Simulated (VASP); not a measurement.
# GaP in VASP: relaxation of the atoms with PBE

Aim: the relaxation of the atoms of GaP with PBE.

Everything below comes from runs of VASP 6.6.1. Logs are shortened: lines on timing, memory, paths and dates and some standing lists are left out, and cuts for length are marked.

### 1 The cell of the first run

The cell holds a slab with vacuum, 4 atoms: a = 3.893 Å, b = 5.506 Å, c = 17.947 Å, α = 90.00°, β = 90.00°, γ = 90.00°.

### 2 Relaxation of the atoms, PBE

The input, INCAR:

```
PREC     = Accurate       # precision mode
ENCUT    = 520            # plane-wave cutoff, eV
EDIFF    = 1E-7           # SCF threshold, eV
ISMEAR   = -1             # smearing method
SIGMA    = 0.02           # smearing width, eV
LREAL    = False          # projectors in reciprocal space
LASPH    = True           # aspherical terms in the spheres
NELM     = 60             # most SCF steps
ALGO     = Normal         # electronic algorithm
ISIF     = 2              # what is computed and relaxed
LWAVE    = False          # write WAVECAR
LCHARG   = False          # write CHGCAR
LDIPOL   = True         
IDIPOL   = 3            
DIPOL    = 0.5 0.5 0.500
GGA      = PE             # functional
IBRION   = 2              # ionic algorithm
NSW      = 32             # ionic steps
EDIFFG   = -0.01          # ionic threshold
LUSENCCL = False
```

The input, KPOINTS:

```
regular mesh
0
Gamma
  8 6 1
```

The input, POSCAR:

```
GaP
1.0
    3.8933171705      0.0000000000      0.0000000000
    0.0000000000      5.5059819451      0.0000000000
    0.0000000000      0.0000000000     17.9467000000
Ga P
2 2
Direct
    0.0000000000      0.8376541753      0.4842148546
    0.5000000000      0.3376523606      0.5157851624
    0.5000000000      0.6623484018      0.4346903430
    0.0000000000      0.1623450623      0.5653096401
```

Potentials or basis: VASP PAW PBE potentials, release 64 (Ga_d, P).

On the command line:

```bash
$ cat potpaw_PBE.64/Ga_d/POTCAR potpaw_PBE.64/P/POTCAR > POTCAR
$ mpirun -np 1 vasp_std > vasp.out
```

OUTCAR:

```text
PREC = Accurate
   ENCUT = 520
   EDIFF = 1E-7
   ISMEAR = -1
   LREAL = False
   LASPH = True
   NELM = 60
   ISIF = 2
   GGA = PE
   IBRION = 2
   NSW = 32
   EDIFFG = -0.01

 ion  position               nearest neighbor table
   1  0.000  0.838  0.484-   4 2.31   3 2.35   3 2.35
   2  0.500  0.338  0.516-   3 2.31   4 2.35   4 2.35
   3  0.500  0.662  0.435-   2 2.31   1 2.35   1 2.35
   4  0.000  0.162  0.565-   1 2.31   2 2.35   2 2.35

  LATTYP: Found a simple orthorhombic cell.
 ALAT       =     3.8933171705
 B/A-ratio  =     1.4142135624
 C/A-ratio  =     4.6096167392

  Lattice vectors:

 A1 = (   3.8933171705,   0.0000000000,   0.0000000000)
 A2 = (   0.0000000000,   5.5059819451,   0.0000000000)
 A3 = (   0.0000000000,   0.0000000000,  17.9467000000)

Analysis of symmetry for initial positions (statically):
=====================================================================
 Subroutine PRICEL returns:
 Original cell was already a primitive cell.

 Routine SETGRP: Setting up the symmetry group for a
 simple orthorhombic supercell.

 Subroutine GETGRP returns: Found  4 space group operations
 (whereof  2 operations were pure point group operations)
 out of a pool of  8 trial point group operations.

The static configuration has the point symmetry C_1h.
 The point group associated with its full space group is C_2v.

Analysis of symmetry for dynamics (positions and initial velocities):
=====================================================================
 Subroutine PRICEL returns:
 Original cell was already a primitive cell.

 Routine SETGRP: Setting up the symmetry group for a
 simple orthorhombic supercell.

 Subroutine GETGRP returns: Found  4 space group operations
 (whereof  2 operations were pure point group operations)
 out of a pool of  8 trial point group operations.

The dynamic configuration has the point symmetry C_1h.
 The point group associated with its full space group is C_2v.

 Subroutine INISYM returns: Found  4 space group operations
 (whereof  2 operations are pure point group operations),
 and found     1 'primitive' translations

----------------------------------------------------------------------------------------

                                     Primitive cell

  volume of cell :     384.7150

  direct lattice vectors                    reciprocal lattice vectors
     3.893317171  0.000000000  0.000000000     0.256850381  0.000000000  0.000000000
     0.000000000  5.505981945  0.000000000     0.000000000  0.181620646  0.000000000
     0.000000000  0.000000000 17.946700000     0.000000000  0.000000000  0.055720550

  length of vectors
     3.893317171  5.505981945 17.946700000     0.256850381  0.181620646  0.055720550

  position of ions in fractional coordinates (direct lattice)
     0.000000000  0.837654175  0.484214855
     0.500000000  0.337652361  0.515785162
     0.500000000  0.662348402  0.434690343
     0.000000000  0.162345062  0.565309640

  ion indices of the primitive-cell ions
   primitive index   ion index
                 1           1
                 2           2
                 3           3
                 4           4

----------------------------------------------------------------------------------------

 KPOINTS: regular mesh

Automatic generation of k-mesh.
 Grid dimensions read from file:
 generate k-points for:    8    6    1

 Generating k-lattice:

  Cartesian coordinates                     Fractional coordinates (reciprocal lattice)
     0.032106298  0.000000000  0.000000000     0.125000000  0.000000000  0.000000000
     0.000000000  0.030270108  0.000000000     0.000000000  0.166666667  0.000000000
     0.000000000  0.000000000  0.055720550     0.000000000  0.000000000  1.000000000

  Length of vectors
     0.032106298  0.030270108  0.055720550

  Shift w.r.t. Gamma in fractional coordinates (k-lattice)
     0.000000000  0.000000000  0.000000000

 Subroutine IBZKPT returns following result:
 ===========================================

 Found     20 irreducible k-points:

 Following reciprocal coordinates:
            Coordinates               Weight
  0.000000  0.000000  0.000000      1.000000
  0.125000  0.000000  0.000000      2.000000
  0.250000  0.000000  0.000000      2.000000
  0.375000  0.000000  0.000000      2.000000
  0.500000  0.000000  0.000000      1.000000
  0.000000  0.166667  0.000000      2.000000
[... 12 lines left out ...]
  0.375000  0.500000  0.000000      2.000000
  0.500000  0.500000  0.000000      1.000000
   k-points           NKPTS =     20   k-points in BZ     NKDIM =     20   number of bands    NBANDS=     22
   number of dos      NEDOS =    301   number of ions     NIONS =      4
   total plane-waves  NPLWV = 176400
   dimension x,y,z NGX =    30 NGY =   42 NGZ =  140
   dimension x,y,z NGXF=    60 NGYF=   84 NGZF=  280
   ions per type =               2   2
   NGX,Y,Z   is equivalent  to a cutoff of  12.81, 12.68, 12.97 a.u.
   NGXF,Y,Z  is equivalent  to a cutoff of  25.62, 25.36, 25.94 a.u.
 SYSTEM =  unknown system
   PREC   = accura    normal or accurate (medium, high low for compatibility)
   ISTART =      0    job   : 0-new  1-cont  2-samecut
   ICHARG =      2    charge: 1-file 2-atom 10-const
   ISPIN  =      1    spin polarized calculation?
   LNONCOLLINEAR =      F non collinear calculations
   LSORBIT =      F    spin-orbit coupling
   LASPH  =      T    aspherical Exc in radial PAW
   ENCUT  =  520.0 eV  38.22 Ry    6.18 a.u.   7.24 10.24 33.37*2*pi/ulx,y,z
   NELM   =     60;   NELMIN=  2; NELMDL= -5     # of ELM steps
   EDIFF  = 0.1E-06   stopping-criterion for ELM
   LREAL  =      F    real-space projection
   EDIFFG = -.1E-01   stopping-criterion for IOM
   NSW    =     32    number of steps for IOM
   IBRION =      2    ionic relax: 0-MD 1-quasi-New 2-CG
   NFREE  =      1    steps in history (QN), initial steepest desc. (CG)
   ISIF   =      2    stress and relaxation
   ISYM   =      2    0-nonsym 1-usesym 2-fastsym
   POTIM  = 0.5000    time-step for ionic-motion
   TEBEG  =    0.0;   TEEND  =   0.0 temperature during run
   PSTRESS=    0.0 pullay stress
   NELECT =      36.0000    total number of electrons
   NUPDOWN=      -1.0000    fix difference up-down
   EMIN   =  10.00;   EMAX   =-10.00  energy-range for DOS
   EFERMI =   0.00;   METHOD = LEGACY
   ISMEAR =    -1;   SIGMA  =   0.02  broadening in eV -4-tet -1-fermi 0-gaus
   EFERMI_NEDOS =   21; number of points for ismear=-14 and -15
   IALGO  =     38    algorithm
   IMIX   =      4    mixing-type and parameters
     AMIX     =   0.40;   BMIX     =  1.00
     AMIX_MAG =   1.60;   BMIX_MAG =  1.00
  volume/ion in A,a.u.               =      96.18       649.05
  Fermi-wavevector in a.u.,A,eV,Ry     =   0.743240  1.404521  7.515943  0.552406
  Thomas-Fermi vector in A             =   1.838309
   LORBIT       =      0    0 simple, 1 ext, 2 COOP (PROOUT), +10 PAW based schemes
   GGA     = PE    functional components
   LHFCALC =     F    Hartree Fock is set to
   AEXX    =    0.0000 exact exchange contribution
   IVDW    =     0    specifies the selected vdW correction
   LEPSILON=     F    determine dielectric tensor
   LRPA    =     F    only Hartree local field effects (RPA)
 conjugate gradient relaxation of ions
 non-spin polarized calculation
  energy-cutoff  :      520.00
  volume of cell :      384.72
 maximum number of plane-waves:     10404
 NGX is ok and might be reduce to    30
   NGX = 15   NGY = 21   NGZ = 67

 dipolmoment           0.000000      0.000000     -0.000000 electrons x Angstroem

 number of electron      35.9999995 magnetization

 dipolmoment           0.000000      0.000000      0.000003 electrons x Angstroem

 Free energy of the ion-electron system (eV)
  ---------------------------------------------------
  ext. energy  EPLUGINS =         0.00000000
  ---------------------------------------------------
  free energy    TOTEN  =       -16.73843403 eV

  energy without entropy =      -16.73843403  energy(sigma->0) =      -16.73843403

 E-fermi :  -3.0214     XC(G=0):  -2.8763

 val. band max:       -3.4862680345   @ k =   0.0000   0.0000   0.0000
 cond. band min:      -1.5144316434   @ k =   0.5000   0.0000   0.0000
 fundamental gap:      1.9718363911
 Fermi energy:        -3.0213659716

 k-point     1 :       0.0000    0.0000    0.0000
  band No.  band energies     occupation
      1     -17.9160      2.00000
      2     -17.8339      2.00000
      3     -17.7617      2.00000
      4     -17.7614      2.00000
      5     -17.7567      2.00000
      6     -17.7203      2.00000
[... 14 lines left out ...]
     21      -0.5888      0.00000
     22       1.0846      0.00000

 k-point     2 :       0.1250    0.0000    0.0000
  band No.  band energies     occupation
      1     -17.9111      2.00000
      2     -17.8271      2.00000
      3     -17.7609      2.00000
      4     -17.7604      2.00000
      5     -17.7592      2.00000
      6     -17.7241      2.00000
[... 14 lines left out ...]
     21      -0.1855      0.00000
     22       1.0661      0.00000

 k-point     3 :       0.2500    0.0000    0.0000
  band No.  band energies     occupation
      1     -17.8977      2.00000
      2     -17.8172      2.00000
      3     -17.7661      2.00000
      4     -17.7591      2.00000
      5     -17.7526      2.00000
      6     -17.7334      2.00000
[... 14 lines left out ...]
     21       0.1085      0.00000
     22       0.8830      0.00000

 k-point     4 :       0.3750    0.0000    0.0000
  band No.  band energies     occupation
      1     -17.8781      2.00000
      2     -17.8284      2.00000
      3     -17.7583      2.00000
      4     -17.7564      2.00000
      5     -17.7441      2.00000
      6     -17.7437      2.00000
[... 14 lines left out ...]
     21      -0.2470      0.00000
     22       0.5904      0.00000

 k-point     5 :       0.5000    0.0000    0.0000
  band No.  band energies     occupation
      1     -17.8537      2.00000
      2     -17.8535      2.00000
      3     -17.7519      2.00000
      4     -17.7519      2.00000
      5     -17.7459      2.00000
      6     -17.7458      2.00000
[... 14 lines left out ...]
     21       0.0039      0.00000
     22       0.0040      0.00000

 k-point     6 :       0.0000    0.1667    0.0000
  band No.  band energies     occupation
      1     -17.9111      2.00000
      2     -17.8395      2.00000
      3     -17.7589      2.00000
      4     -17.7559      2.00000
      5     -17.7558      2.00000
      6     -17.7174      2.00000
[... 14 lines left out ...]
     21      -0.5442      0.00000
     22       0.8904      0.00000

 k-point     7 :       0.1250    0.1667    0.0000
  band No.  band energies     occupation
      1     -17.9064      2.00000
      2     -17.8340      2.00000
      3     -17.7633      2.00000
      4     -17.7592      2.00000
      5     -17.7498      2.00000
      6     -17.7220      2.00000
[... 224 lines left out ...]
      6     -17.7285      2.00000
[... 14 lines left out ...]
     21       0.4015      0.00000
     22       0.4016      0.00000

 k-point    17 :       0.1250    0.5000    0.0000
  band No.  band energies     occupation
      1     -17.8738      2.00000
      2     -17.8736      2.00000
      3     -17.7560      2.00000
      4     -17.7559      2.00000
      5     -17.7272      2.00000
      6     -17.7269      2.00000
[... 14 lines left out ...]
     21       0.7254      0.00000
     22       0.7255      0.00000

 k-point    18 :       0.2500    0.5000    0.0000
  band No.  band energies     occupation
      1     -17.8676      2.00000
      2     -17.8674      2.00000
      3     -17.7674      2.00000
      4     -17.7673      2.00000
      5     -17.7293      2.00000
      6     -17.7291      2.00000
[... 14 lines left out ...]
     21       1.1223      0.00000
     22       1.1224      0.00000

 k-point    19 :       0.3750    0.5000    0.0000
  band No.  band energies     occupation
      1     -17.8642      2.00000
      2     -17.8640      2.00000
      3     -17.7754      2.00000
      4     -17.7753      2.00000
      5     -17.7352      2.00000
      6     -17.7349      2.00000
[... 14 lines left out ...]
     21       0.7374      0.00000
     22       0.7375      0.00000

 k-point    20 :       0.5000    0.5000    0.0000
  band No.  band energies     occupation
      1     -17.8637      2.00000
      2     -17.8635      2.00000
      3     -17.7778      2.00000
      4     -17.7778      2.00000
      5     -17.7378      2.00000
      6     -17.7376      2.00000
[... 14 lines left out ...]
     21       0.3388      0.00000
     22       0.3388      0.00000

------------------------ aborting loop because EDIFF is reached ----------------------------------------

 vacuum level on the upper side and lower side of the slab       (xc-potential included)        -0.060        -0.060

  FORCE on cell =-STRESS in cart. coord.  units (eV):
  Direction    XX          YY          ZZ          XY          YZ          ZX
  --------------------------------------------------------------------------------------
  -------------------------------------------------------------------------------------
  Total       -1.8684131      0.5970266     -0.0079723      0.0000000      0.0000000      0.0000000
  in kB       -7.7811596      2.4863660     -0.0332014      0.0000000      0.0000000      0.0000000
  external PRESSURE =      -1.7759983 kB  Pullay stress =       0.0000000 kB

 VOLUME and BASIS-vectors are now :
 -----------------------------------------------------------------------------
  energy-cutoff  :      520.00
  volume of cell :      384.72
      direct lattice vectors                 reciprocal lattice vectors
     3.893317171  0.000000000  0.000000000     0.256850381  0.000000000  0.000000000
     0.000000000  5.505981945  0.000000000     0.000000000  0.181620646  0.000000000
     0.000000000  0.000000000 17.946700000     0.000000000  0.000000000  0.055720550

 POSITION                                       TOTAL-FORCE (eV/Angst)
 -----------------------------------------------------------------------------------
      0.00000      4.61211      8.69006         0.000000      0.000488      0.000799
      1.94666      1.85911      9.25664         0.000000      0.000488     -0.000799
      1.94666      3.64688      7.80126         0.000000     -0.000488      0.000014
      0.00000      0.89387     10.14544         0.000000     -0.000488     -0.000014
 -----------------------------------------------------------------------------------
    total drift:                                0.000000     -0.001548      0.000488

  FREE ENERGIE OF THE ION-ELECTRON SYSTEM (eV)
  ---------------------------------------------------
  free  energy   TOTEN  =       -16.7384340278 eV

  energy  without entropy=      -16.7384340278  energy(sigma->0) =      -16.73843403

 reached required accuracy - stopping structural energy minimisation

 vacuum level on the upper side and lower side of the slab         2.054         2.054
```

It took 74 s on 1 × NVIDIA H100 80GB with 1 thread of AMD EPYC 7R13 (Zen 3), shared host; peak memory 1.5 GiB.

Results:

```
Free energy            : -16.7384 eV
Band gap on the k mesh : 1.97 eV (least direct gap 2.05 eV)
```

Final structure:
```
Ga P
1.0
     3.89332    0.00000    0.00000
     0.00000    5.50598    0.00000
     0.00000    0.00000   17.94670
Ga P
2 2
Direct
  0.00000 0.83765 0.48421
  0.50000 0.33765 0.51579
  0.50000 0.66235 0.43469
  0.00000 0.16235 0.56531
```
